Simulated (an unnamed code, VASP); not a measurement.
Two plane-wave programs on BiAsS

```
Bi As S
1.0
     4.70081    0.00000    0.00000
    -2.35041    4.07102    0.00000
     0.00000    0.00000    9.28839
Bi As S
2 2 2
Direct
  0.00000 0.00000 0.50000
  0.00000 0.00000 0.00000
  0.33333 0.66667 0.25000
  0.66667 0.33333 0.75000
  0.66667 0.33333 0.25000
  0.33333 0.66667 0.75000
```

Change from the starting cell: species swapped into the YbCuSi type (P6_3/mmc, No. 194).

Alike in both runs: task relaxation of cell and atoms; functional PBE; k mesh 6 × 6 × 2; occupations gaussian, width 0.1 eV; no spin polarisation.

```csv
,VASP,unnamed code
version,VASP 6.6.1,unnamed code
potentials or method,"VASP PAW PBE potentials, release 64 (Bi_d, As, S), cutoff 600 eV","scalar-relativistic, plane waves, PAW"
valence electrons in the cell,52,72
```

|  | VASP | unnamed code | unnamed code less VASP |
| --- | --- | --- | --- |
| gap on the k mesh at the Fermi level, each at its own relaxed structure (eV) | none | none | - |
| relaxed volume (Å³/atom) | 23.13 | 23.19 | +0.054 |
| relaxed length of the cell vector where the two differ most in proportion (Å) | 7.447 | 7.488 | +0.0409 |

A gap of «none» marks a metal or a gap that the smearing closes. VASP's potentials hold 52 valence electrons a cell and the unnamed code's 72, so a difference there can come from the potentials and not from the codes.

Neither program's run includes spin-orbit coupling. Noted on VASP's run: the volume moved by over 15 %.

Time and hardware:

- unnamed code: 16 s of wall time on 1 thread of an AMD EPYC 9R45 (Zen 5), started by `dft run input.yaml --threads 1 --pin off --max-ram 2560MiB --backend cpu --events-out ev --progress --plain --runs-dir out`.

Each time is that of a single run on a host shared with other jobs, which can slow it. The unnamed code's time covers its whole relaxation, of 8 steps. The unnamed code was a development build.
